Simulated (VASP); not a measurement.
# Te2Mo in VASP: notebook, part 2 of 2

VASP 6.6.1. Earlier steps stand in the parts before.

## 3. Single point, PBE+D3(BJ)

Contents of INCAR:

```
SYSTEM = Te2Mo
ALGO     = Normal         ! electronic algorithm
DIPOL    = 0.5 0.5 0.500
EDIFF    = 1E-6           ! SCF threshold, eV
ENCUT    = 400            ! plane-wave cutoff, eV
GGA      = PE             ! functional
GGA_COMPAT= .FALSE.      
IDIPOL   = 3            
ISIF     = 2              ! what is computed and relaxed
ISMEAR   = 0              ! smearing method
IVDW     = 12             ! dispersion correction
LASPH    = .TRUE.         ! aspherical terms in the spheres
LCHARG   = .FALSE.        ! write CHGCAR
LDIPOL   = .TRUE.       
LREAL    = .FALSE.        ! projectors in reciprocal space
LWAVE    = .FALSE.        ! write WAVECAR
NBANDS   = 20             ! bands
NELM     = 120            ! most SCF steps
NELMDL   = -8           
PREC     = Accurate       ! precision mode
SIGMA    = 0.1            ! smearing width, eV
```

Contents of KPOINTS:

```
k-points
0
G
  15 15 1
  0 0 0
```

Contents of POSCAR:

```
Te2Mo
1.0
    3.3760000000      0.0000000000      0.0000000000
   -1.6880000000      2.9237017632      0.0000000000
    0.0000000000      0.0000000000     32.0000000000
Mo Te
1 2
Direct
    0.0000000000      0.0000000000      0.5000000000
    0.3333333333      0.6666666667      0.5571562500
    0.6666666667      0.3333333333      0.4428437500
```

Potentials or basis: VASP PAW PBE potentials, release 64 (Mo_sv, Te).

Launch:

```bash
cat potpaw_PBE.64/Mo_sv/POTCAR potpaw_PBE.64/Te/POTCAR > POTCAR
mpirun -np 1 vasp_std > vasp.out
```

OUTCAR:

```text
SYSTEM = Te2Mo
   EDIFF = 1E-6
   ENCUT = 400
   GGA = PE
   ISIF = 2
   ISMEAR = 0
   IVDW = 12
   LASPH = .TRUE.
   LREAL = .FALSE.
   NELM = 120
   NELMDL = -8
   PREC = Accurate
 IVDW          = 12

 ion  position               nearest neighbor table
   1  0.000  0.000  0.500-   2 2.67   3 2.67   3 2.67   2 2.67   3 2.67   2 2.67
   2  0.333  0.667  0.557-   1 2.67   1 2.67   1 2.67
   3  0.667  0.333  0.443-   1 2.67   1 2.67   1 2.67

  LATTYP: Found a hexagonal cell.
 ALAT       =     3.3760000000
 C/A-ratio  =     9.4786729858

  Lattice vectors:

 A1 = (   3.3760000000,   0.0000000000,   0.0000000000)
 A2 = (  -1.6880000000,   2.9237017632,   0.0000000000)
 A3 = (   0.0000000000,   0.0000000000,  32.0000000000)

Analysis of symmetry for initial positions (statically):
=====================================================================
 Subroutine PRICEL returns:
 Original cell was already a primitive cell.

 Routine SETGRP: Setting up the symmetry group for a
 hexagonal supercell.

 Subroutine GETGRP returns: Found 12 space group operations
 (whereof 12 operations were pure point group operations)
 out of a pool of 24 trial point group operations.

[... 171 lines left out ...]
 fundamental gap:      0.1856915515
 Fermi energy:        -1.1019184140

 k-point     1 :       0.0000    0.0000    0.0000
  band No.  band energies     occupation
      1     -62.3547      2.00000
      2     -36.5679      2.00000
      3     -36.3986      2.00000
      4     -36.3986      2.00000
      5     -14.9793      2.00000
      6     -14.0838      2.00000
[... 541 lines left out ...]
     19       4.0788      0.00000
     20       5.6940      0.00000

 [... further k-points ...]

------------------------ aborting loop because EDIFF is reached ----------------------------------------

 vacuum level on the upper side and lower side of the slab       (xc-potential included)        -0.013        -0.013

 Edisp (eV)   -1.29327

 E8    (eV) :    -0.6289

  FORCE on cell =-STRESS in cart. coord.  units (eV):
  Direction    XX          YY          ZZ          XY          YZ          ZX
  --------------------------------------------------------------------------------------
  -------------------------------------------------------------------------------------
  Total       2.85052     2.85052     3.90297     0.00000    -0.00000     0.00000
  in kB      14.45939    14.45939    19.79793     0.00000    -0.00000     0.00000
  external pressure =       16.24 kB  Pullay stress =        0.00 kB

 VOLUME and BASIS-vectors are now :
 -----------------------------------------------------------------------------
  energy-cutoff  :      400.00
  volume of cell :      315.85
      direct lattice vectors                 reciprocal lattice vectors
     3.376000000  0.000000000  0.000000000     0.296208531  0.171016075  0.000000000
    -1.688000000  2.923701763  0.000000000     0.000000000  0.342032150  0.000000000
     0.000000000  0.000000000 32.000000000     0.000000000  0.000000000  0.031250000

 POSITION                                       TOTAL-FORCE (eV/Angst)
 -----------------------------------------------------------------------------------
      0.00000      0.00000     16.00000         0.000000      0.000000      0.000000
     -0.00000      1.94913     17.82900         0.000000      0.000000      1.098231
      1.68800      0.97457     14.17100        -0.000000     -0.000000     -1.098231
 -----------------------------------------------------------------------------------
    total drift:                                0.000000      0.000000      0.000000

  FREE ENERGIE OF THE ION-ELECTRON SYSTEM (eV)
  ---------------------------------------------------
  free  energy   TOTEN  =       -18.6111369355 eV

  energy  without entropy=      -18.6081705706  energy(sigma->0) =      -18.60965375

 vacuum level on the upper side and lower side of the slab         3.043         3.043
```

OSZICAR:

```text
N       E                     dE             d eps       ncg     rms          rms(c)
DAV:   1     0.120249177806E+03    0.12025E+03   -0.11151E+04  1512   0.775E+02
DAV:   2    -0.810983182013E+01   -0.12836E+03   -0.12552E+03  1528   0.172E+02
DAV:   3    -0.177225101103E+02   -0.96127E+01   -0.94996E+01  1540   0.421E+01
DAV:   4    -0.179149687445E+02   -0.19246E+00   -0.19192E+00  1616   0.606E+00
[... 17 lines left out ...]
DAV:  22    -0.173178486974E+02   -0.16817E-04   -0.29413E-07  1048   0.215E-03    0.535E-03
DAV:  23    -0.173178589285E+02   -0.10231E-04   -0.50240E-07   964   0.336E-03    0.337E-03
DAV:  24    -0.173178617979E+02   -0.28694E-05   -0.59146E-08   976   0.133E-03    0.128E-03
DAV:  25    -0.173178636134E+02   -0.18155E-05   -0.25601E-08   880   0.610E-04    0.785E-04
DAV:  26    -0.173178641473E+02   -0.53385E-06   -0.60249E-09   816   0.366E-04
   1 F= -.18611137E+02 E0= -.18609654E+02  d E =-.296636E-02
```

stdout:

```text
POSCAR found type information on POSCAR MoTe
 POSCAR found :  2 types and       3 ions
 scaLAPACK will be used
 LDA part: xc-table for (Slater+PW92), standard interpolation
 POSCAR, INCAR and KPOINTS ok, starting setup
 FFT: planning ... GRIDC
 FFT: planning ... GRID_SOFT
 FFT: planning ... GRID
 WAVECAR not read
 entering main loop
```

Run time: 3.9 min. Hardware: 1 thread of Intel Xeon 8481C, shared host; peak memory 0.41 GiB.

Results:

| Property | Result |
| --- | --- |
| Free energy | -18.6111 eV |
| Largest force | 1.098 eV/Å |
| Band gap on the k mesh | zero (bands 13 and 14 overlap by 0.04 eV) |
| Dispersion energy per atom | -0.431 eV |

Forces on the atoms (eV/Å):
```
Mo   0.000  0.000  0.000
Te   0.000  0.000  1.098
Te   0.000  0.000 -1.098
```

Caveat: spin-orbit coupling is left out, which moves the levels of the heavy elements.

## 4. Single point, PBE+D3(BJ)

Contents of INCAR:

```
PREC = Accurate
ENCUT = 400
EDIFF = 1E-6
ISMEAR = 0
SIGMA = 0.1
LREAL = F
LASPH = T
NELM = 120
ALGO = Normal
ISIF = 2
LWAVE = F
LCHARG = T
LDIPOL = T
IDIPOL = 3
DIPOL = 0.5 0.5 0.500
GGA = PE
IVDW = 12
LELF = T
LVHAR = T
LVACPOTAV = T
NBANDS = 20
GGA_COMPAT = F
NELMDL = -8
```

Contents of KPOINTS:

```
regular mesh
0
Gamma
  15 15 1
```

Contents of POSCAR:

```
Te2Mo
1.0
    3.3760000000      0.0000000000      0.0000000000
   -1.6880000000      2.9237017632      0.0000000000
    0.0000000000      0.0000000000     32.0000000000
Mo Te
1 2
Direct
    0.0000000000      0.0000000000      0.5000000000
    0.3333333333      0.6666666667      0.5617343750
    0.6666666667      0.3333333333      0.4382656250
```

Launch:

```bash
cat potpaw_PBE.64/Mo_sv/POTCAR potpaw_PBE.64/Te/POTCAR > POTCAR
mpirun -np 1 vasp_std > vasp.out
```

It took 2.7 min on 1 thread of Intel Xeon 8481C, shared host; peak memory 0.41 GiB.

Results (log left out):

```yaml
Free_energy: -18.6424 eV
Largest_force: 0.770 eV/Å
Band_gap_on_the_k_mesh: zero (bands 13 and 14 overlap by 0.04 eV)
Dispersion_energy_per_atom: -0.416 eV
```

Forces in eV/Å, atoms in the order of the input:
```
Mo   0.000  0.000  0.000
Te   0.000  0.000 -0.770
Te   0.000  0.000  0.770
```

Levels at points of the mesh, in eV from the Fermi level:
| k point | band 10 | band 11 | band 12 | band 13 | band 14 | band 15 | band 16 | band 17 |
| --- | --- | --- | --- | --- | --- | --- | --- | --- |
| (0.00, 0.00, 0.00) | -1.79 | -1.65 | -0.38 | -0.38 | 2.22 | 2.22 | 3.39 | 3.66 |

Caveat: spin-orbit coupling is left out, which moves the levels of the heavy elements.

## 5. Overview

| cell | gap on the mesh (eV) | largest force (eV/Å) |
| --- | --- | --- |
| as given, atomic positions A | none | 2.72 |
| as given, atomic positions B | none | 1.10 |
| as given, atomic positions C | none | 0.77 |

Alike in all rows: task single point; level PBE+D3(BJ); potentials or basis VASP PAW PBE potentials, release 64 (Mo_sv, Te); no spin polarisation; k mesh 15 × 15 × 1; cutoff (eV) 400; smearing gaussian 0.1 eV.

Caveats: spin-orbit coupling is left out, which moves the levels of the heavy elements.

Total energies depend on the potentials used, so only differences within one code and one set of settings carry meaning.

The gap in the log of VASP goes by the Fermi energy; the results here count the filled bands.